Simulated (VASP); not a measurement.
# In7GaN8 (P3m1) in VASP: notebook

In7GaN8 is run at these levels: PBEsol; tasks: single point.

Program: VASP 6.6.1. These are calculated values, not measurements. Logs are shortened: lines on timing, memory, paths and dates and some standing lists are left out, and cuts for length are marked.

## (1) The cell of the first run

It takes space group P3m1 (No. 156, trigonal). Conventional cell: a = 6.986 Å, b = 6.986 Å, c = 5.644 Å, α = 90.00°, β = 90.00°, γ = 120.00°. Within 2.6 Å of Ga (site symmetry 3m) lie 4 N at 1.96 to 1.99 Å. Within 2.8 Å of In (site symmetry m) lie 4 N at 2.13 to 2.18 Å. In (site symmetry m) has 4 N at 2.14 to 2.18 Å within 2.8 Å. Within 2.8 Å of In (site symmetry 3m) lie 4 N at 2.14 to 2.15 Å. Within 2.6 Å of N (site symmetry 3m) lie 1 Ga at 1.96 Å and 3 In at 2.15 Å. Within 2.8 Å of N (site symmetry m) lie 4 In at 2.14 to 2.15 Å. N (site symmetry m) has 1 Ga at 1.99 Å and 3 In at 2.18 Å within 2.6 Å. Within 2.8 Å of N (site symmetry 3m) lie 4 In at 2.13 to 2.15 Å.

## (2) Single point, PBEsol

File INCAR:

```
PREC = Accurate
ENCUT = 520
EDIFF = 1E-6
ISMEAR = 0
SIGMA = 0.1
LREAL = Auto
LASPH = T
NELM = 100
ALGO = Normal
ISIF = 2
LWAVE = F
LCHARG = F
GGA = PS
NBANDS = 86
```

File KPOINTS:

```
Automatic mesh
0
Gamma
  6 6 6
```

File POSCAR:

```
In7GaN8
1.0
    0.0000000000      0.0000000000     -5.6438436722
   -6.9858051749      0.0000000029      0.0000000000
    3.4929025900      6.0498847459      0.0000000000
Ga In N
1 7 8
Direct
    0.0011878968      0.6666666667      0.3333333333
    0.0020313871      0.1661129354      0.3322258708
    0.0020313871      0.6677741292      0.8338870646
    0.0020313871      0.1661129354      0.8338870646
    0.5017252878      0.3403505236      0.1701752618
    0.5017252878      0.8298247382      0.1701752618
    0.5020285665      0.3333333333      0.6666666667
    0.5017252878      0.8298247382      0.6596494764
    0.6535428348      0.6666666667      0.3333333333
    0.6202738236      0.1655262255      0.3310524511
    0.6202738236      0.6689475489      0.8344737745
    0.6202738236      0.1655262255      0.8344737745
    0.1164352136      0.3555489013      0.1777744506
    0.1164352136      0.8222255494      0.1777744506
    0.1218435654      0.3333333333      0.6666666667
    0.1164352136      0.8222255494      0.6444510987
```

Potentials or basis: VASP PAW PBE potentials, release 64 (Ga_d, In_d, N).

Launch:

```sh
cat potpaw_PBE.64/Ga_d/POTCAR potpaw_PBE.64/In_d/POTCAR potpaw_PBE.64/N/POTCAR > POTCAR
mpirun -np 1 vasp_std > vasp.out
```

OUTCAR:

```text
PREC = Accurate
   ENCUT = 520
   EDIFF = 1E-6
   ISMEAR = 0
   LREAL = Auto
   LASPH = T
   NELM = 100
   ISIF = 2
   GGA = PS

 ion  position               nearest neighbor table
   1  0.001  0.667  0.333-   9 1.96  13 1.99  16 1.99  14 1.99   6 3.44   5 3.44   8 3.44   6 3.45
                             5 3.45   8 3.45
   2  0.002  0.166  0.332-  15 2.13  10 2.15  14 2.18  13 2.18   7 3.47   7 3.47   6 3.48   5 3.48
                             6 3.48   5 3.48   3 3.48   4 3.48   3 3.50   4 3.50
   3  0.002  0.668  0.834-  15 2.13  11 2.15  14 2.18  16 2.18   7 3.47   7 3.47   6 3.48   8 3.48
                             6 3.48   8 3.48   2 3.48   4 3.48   2 3.50   4 3.50
   4  0.002  0.166  0.834-  15 2.13  12 2.15  16 2.18  13 2.18   7 3.47   7 3.47   8 3.48   5 3.48
                             8 3.48   5 3.48   3 3.48   2 3.48   3 3.50   2 3.50
   5  0.502  0.340  0.170-  12 2.14  10 2.14   9 2.15  13 2.18   8 3.42   6 3.42   1 3.44   1 3.45
                             4 3.48   2 3.48   4 3.48   2 3.48   7 3.49   7 3.49   8 3.57   6 3.57
   6  0.502  0.830  0.170-  10 2.14  11 2.14   9 2.15  14 2.18   5 3.42   8 3.42   1 3.44   1 3.45
                             2 3.48   3 3.48   2 3.48   3 3.48   7 3.49   7 3.49   5 3.57   8 3.57
   7  0.502  0.333  0.667-  11 2.14  10 2.14  12 2.14  15 2.15   4 3.47   3 3.47   2 3.47   4 3.47
                             3 3.47   2 3.47   8 3.49   5 3.49   6 3.49   6 3.49   8 3.49   5 3.49
   8  0.502  0.830  0.660-  12 2.14  11 2.14   9 2.15  16 2.18   5 3.42   6 3.42   1 3.44   1 3.45
                             4 3.48   3 3.48   4 3.48   3 3.48   7 3.49   7 3.49   5 3.57   6 3.57
   9  0.654  0.667  0.333-   1 1.96   6 2.15   5 2.15   8 2.15
  10  0.620  0.166  0.331-   7 2.14   6 2.14   5 2.14   2 2.15
  11  0.620  0.669  0.834-   7 2.14   6 2.14   8 2.14   3 2.15
  12  0.620  0.166  0.834-   7 2.14   8 2.14   5 2.14   4 2.15
  13  0.116  0.356  0.178-   1 1.99   5 2.18   4 2.18   2 2.18
  14  0.116  0.822  0.178-   1 1.99   6 2.18   2 2.18   3 2.18
  15  0.122  0.333  0.667-   4 2.13   3 2.13   2 2.13   7 2.15
  16  0.116  0.822  0.644-   1 1.99   8 2.18   4 2.18   3 2.18

  LATTYP: Found a hexagonal cell.
 ALAT       =     6.9858051749
 C/A-ratio  =     0.8079016707

  Lattice vectors:

 A1 = (  -6.9858051749,   0.0000000029,   0.0000000000)
 A2 = (   3.4929025900,   6.0498847459,   0.0000000000)
 A3 = (   0.0000000000,   0.0000000000,  -5.6438436722)

Analysis of symmetry for initial positions (statically):
=====================================================================
 Subroutine PRICEL returns:
 Original cell was already a primitive cell.

 Routine SETGRP: Setting up the symmetry group for a
 hexagonal supercell.

 Subroutine GETGRP returns: Found  6 space group operations
 (whereof  6 operations were pure point group operations)
 out of a pool of 24 trial point group operations.

The static configuration has the point symmetry C_3v.

Analysis of symmetry for dynamics (positions and initial velocities):
=====================================================================
 Subroutine PRICEL returns:
 Original cell was already a primitive cell.

 Routine SETGRP: Setting up the symmetry group for a
 hexagonal supercell.

 Subroutine GETGRP returns: Found  6 space group operations
 (whereof  6 operations were pure point group operations)
 out of a pool of 24 trial point group operations.

The dynamic configuration has the point symmetry C_3v.

 Subroutine INISYM returns: Found  6 space group operations
 (whereof  6 operations are pure point group operations),
 and found     1 'primitive' translations

----------------------------------------------------------------------------------------

                                     Primitive cell

  volume of cell :     238.5275

  direct lattice vectors                    reciprocal lattice vectors
     0.000000000  0.000000000 -5.643843672     0.000000000  0.000000000 -0.177184213
    -6.985805175  0.000000003  0.000000000    -0.143147422  0.082646203  0.000000000
     3.492902590  6.049884746  0.000000000     0.000000000  0.165292405  0.000000000

  length of vectors
     5.643843672  6.985805175  6.985805175     0.177184213  0.165292405  0.165292405

  position of ions in fractional coordinates (direct lattice)
     0.001187897  0.666666667  0.333333333
     0.002031387  0.166112935  0.332225871
     0.002031387  0.667774129  0.833887065
     0.002031387  0.166112935  0.833887065
     0.501725288  0.340350524  0.170175262
     0.501725288  0.829824738  0.170175262
[... 8 lines left out ...]
     0.121843565  0.333333333  0.666666667
     0.116435214  0.822225549  0.644451099

  ion indices of the primitive-cell ions
   primitive index   ion index
                 1           1
                 2           2
                 3           3
                 4           4
                 5           5
                 6           6
[... 8 lines left out ...]
                15          15
                16          16

----------------------------------------------------------------------------------------

 KPOINTS: Automatic mesh

Automatic generation of k-mesh.
 Grid dimensions read from file:
 generate k-points for:    6    6    6

 Generating k-lattice:

  Cartesian coordinates                     Fractional coordinates (reciprocal lattice)
     0.000000000  0.000000000 -0.029530702     0.166666667  0.000000000  0.000000000
    -0.023857904  0.013774367  0.000000000     0.000000000  0.166666667  0.000000000
     0.000000000  0.027548734  0.000000000     0.000000000  0.000000000  0.166666667

  Length of vectors
     0.029530702  0.027548734  0.027548734

  Shift w.r.t. Gamma in fractional coordinates (k-lattice)
     0.000000000  0.000000000  0.000000000

 Subroutine IBZKPT returns following result:
 ===========================================

 Found     34 irreducible k-points:

 Following reciprocal coordinates:
            Coordinates               Weight
  0.000000  0.000000  0.000000      1.000000
  0.166667  0.000000  0.000000      2.000000
  0.333333  0.000000  0.000000      2.000000
  0.500000  0.000000  0.000000      1.000000
  0.000000  0.166667 -0.000000      6.000000
  0.166667  0.166667 -0.000000      6.000000
[... 16 lines left out ...]
  0.333333  0.166667  0.166667     12.000000
  0.500000  0.166667  0.166667      6.000000
 [... further k-points ...]
   k-points           NKPTS =     34   k-points in BZ     NKDIM =     34   number of bands    NBANDS=     86
   number of dos      NEDOS =    301   number of ions     NIONS =     16
   total plane-waves  NPLWV = 122472
   dimension x,y,z NGX =    42 NGY =   54 NGZ =   54
   dimension x,y,z NGXF=    84 NGYF=  108 NGZF=  108
   ions per type =               1   7   8
   NGX,Y,Z   is equivalent  to a cutoff of  12.37, 12.85, 12.85 a.u.
   NGXF,Y,Z  is equivalent  to a cutoff of  24.74, 25.70, 25.70 a.u.
 SYSTEM =  unknown system
   PREC   = accura    normal or accurate (medium, high low for compatibility)
   ISTART =      0    job   : 0-new  1-cont  2-samecut
   ICHARG =      2    charge: 1-file 2-atom 10-const
   ISPIN  =      1    spin polarized calculation?
   LNONCOLLINEAR =      F non collinear calculations
   LSORBIT =      F    spin-orbit coupling
   LASPH  =      T    aspherical Exc in radial PAW
   ENCUT  =  520.0 eV  38.22 Ry    6.18 a.u.  10.49 12.99 12.99*2*pi/ulx,y,z
   NELM   =    100;   NELMIN=  2; NELMDL= -5     # of ELM steps
   EDIFF  = 0.1E-05   stopping-criterion for ELM
   LREAL  =      T    real-space projection
   EDIFFG = 0.1E-04   stopping-criterion for IOM
   NSW    =      0    number of steps for IOM
   IBRION =     -1    ionic relax: 0-MD 1-quasi-New 2-CG
   NFREE  =      0    steps in history (QN), initial steepest desc. (CG)
   ISIF   =      2    stress and relaxation
   ISYM   =      2    0-nonsym 1-usesym 2-fastsym
   POTIM  = 0.5000    time-step for ionic-motion
   TEBEG  =    0.0;   TEEND  =   0.0 temperature during run
   PSTRESS=    0.0 pullay stress
   NELECT =     144.0000    total number of electrons
   NUPDOWN=      -1.0000    fix difference up-down
   EMIN   =  10.00;   EMAX   =-10.00  energy-range for DOS
   EFERMI =   0.00;   METHOD = LEGACY
   ISMEAR =     0;   SIGMA  =   0.10  broadening in eV -4-tet -1-fermi 0-gaus
   EFERMI_NEDOS =   21; number of points for ismear=-14 and -15
   IALGO  =     38    algorithm
   IMIX   =      4    mixing-type and parameters
     AMIX     =   0.40;   BMIX     =  1.00
     AMIX_MAG =   1.60;   BMIX_MAG =  1.00
  volume/ion in A,a.u.               =      14.91       100.60
  Fermi-wavevector in a.u.,A,eV,Ry     =   1.383618  2.614659 26.046970  1.914398
  Thomas-Fermi vector in A             =   2.508199
   LORBIT       =      0    0 simple, 1 ext, 2 COOP (PROOUT), +10 PAW based schemes
   GGA     = PS    functional components
   LHFCALC =     F    Hartree Fock is set to
   AEXX    =    0.0000 exact exchange contribution
   IVDW    =     0    specifies the selected vdW correction
   LEPSILON=     F    determine dielectric tensor
   LRPA    =     F    only Hartree local field effects (RPA)
 non-spin polarized calculation
 Gauss-broadening in eV      SIGMA  =   0.10
  energy-cutoff  :      520.00
  volume of cell :      238.53
 maximum number of plane-waves:      6441
 NGX is ok and might be reduce to    42
   NGX = 21   NGY = 25   NGZ = 25

 number of electron     144.0000027 magnetization

 Free energy of the ion-electron system (eV)
  ---------------------------------------------------
  ext. energy  EPLUGINS =         0.00000000
  ---------------------------------------------------
  free energy    TOTEN  =       -93.91943641 eV

  energy without entropy =      -93.91818419  energy(sigma->0) =      -93.91881030

 E-fermi :   6.3917     XC(G=0): -11.0654

 val. band max:        6.3290182093   @ k =   0.0000   0.0000   0.0000
 cond. band min:       7.1469312790   @ k =   0.0000   0.1667  -0.0000
 fundamental gap:      0.8179130697
 Fermi energy:         6.3917312759

 k-point     1 :       0.0000    0.0000    0.0000
  band No.  band energies     occupation
      1      -8.5774      2.00000
      2      -8.5667      2.00000
      3      -8.5271      2.00000
      4      -8.5271      2.00000
      5      -8.4563      2.00000
      6      -8.4094      2.00000
[... 76 lines left out ...]
     83      11.5954      0.00000
     84      12.8622      0.00000

 k-point     2 :       0.1667    0.0000    0.0000
  band No.  band energies     occupation
      1      -8.5700      2.00000
      2      -8.5530      2.00000
      3      -8.5161      2.00000
      4      -8.5161      2.00000
      5      -8.4453      2.00000
      6      -8.3902      2.00000
[... 1903 lines left out ...]
     83      12.6618      0.00000
     84      12.8786      0.00000

 k-point    24 :       0.5000    0.1667    0.1667
  band No.  band energies     occupation
      1      -8.5256      2.00000
      2      -8.4937      2.00000
      3      -8.4657      2.00000
      4      -8.4578      2.00000
      5      -8.4024      2.00000
      6      -8.3396      2.00000
[... 76 lines left out ...]
     83      12.8183      0.00000
     84      12.9521      0.00000

 [... further k-points ...]

 [bands above 84 left out]

------------------------ aborting loop because EDIFF is reached ----------------------------------------

  FORCE on cell =-STRESS in cart. coord.  units (eV):
  Direction    XX          YY          ZZ          XY          YZ          ZX
  --------------------------------------------------------------------------------------
  -------------------------------------------------------------------------------------
  Total        0.2658922      0.2658922      0.2322087      0.0000000     -0.0000000     -0.0000000
  in kB        1.7859844      1.7859844      1.5597340      0.0000000     -0.0000000     -0.0000000
  external PRESSURE =       1.7105676 kB  Pullay stress =       0.0000000 kB

 VOLUME and BASIS-vectors are now :
 -----------------------------------------------------------------------------
  energy-cutoff  :      520.00
  volume of cell :      238.53
      direct lattice vectors                 reciprocal lattice vectors
     0.000000000  0.000000000 -5.643843672     0.000000000  0.000000000 -0.177184213
    -6.985805175  0.000000003  0.000000000    -0.143147422  0.082646203  0.000000000
     3.492902590  6.049884746  0.000000000     0.000000000  0.165292405  0.000000000

 POSITION                                       TOTAL-FORCE (eV/Angst)
 -----------------------------------------------------------------------------------
     -3.49290      2.01663     -0.00670         0.000000     -0.000000      0.003771
      0.00000      2.00993     -0.01146         0.000000      0.004828      0.004898
     -1.75225      5.04492     -0.01146         0.004181     -0.002414      0.004898
      1.75225      5.04492     -0.01146        -0.004181     -0.002414      0.004898
     -1.78322      1.02954     -2.83166         0.011480     -0.006628      0.002164
     -5.20259      1.02954     -2.83166        -0.011480     -0.006628      0.002164
[... 8 lines left out ...]
      0.00000      4.03326     -0.68767         0.000000     -0.000000     -0.004315
     -3.49290      3.89885     -0.65714        -0.000000     -0.020758      0.005492
 -----------------------------------------------------------------------------------
    total drift:                                0.000012      0.000021      0.059702

  FREE ENERGIE OF THE ION-ELECTRON SYSTEM (eV)
  ---------------------------------------------------
  free  energy   TOTEN  =       -93.9194364080 eV

  energy  without entropy=      -93.9181841891  energy(sigma->0) =      -93.91881030
```

It took 18 min on 1 thread of Intel Xeon Platinum 8559C (Emerald Rapids), shared host; peak memory 0.6 GiB.

What came out:

```
Free energy            : -93.9194 eV
Pressure               : 0.2 GPa
Largest force          : 0.034 eV/Å
Band gap on the k mesh : zero (filled and empty bands touch)
```

Forces on the atoms (eV/Å):
```
Ga   0.000  0.000  0.004
In   0.000  0.005  0.005
In   0.004 -0.002  0.005
In  -0.004 -0.002  0.005
In   0.011 -0.007  0.002
In  -0.011 -0.007  0.002
In   0.000  0.000 -0.005
In   0.000  0.013  0.002
N    0.000  0.000 -0.034
N    0.000 -0.001  0.000
N   -0.001  0.001  0.000
N    0.001  0.001  0.000
N   -0.018  0.010  0.005
N    0.018  0.010  0.005
N    0.000  0.000 -0.004
N    0.000 -0.021  0.005
```

Caveat: semilocal functionals underestimate gaps, so a narrow gap can read as zero; the PAW data sets were made with another functional, which shifts forces and pressure a little; spin-orbit coupling is left out, which moves the levels of the heavy elements.

(Continued in part 2 of 2.)
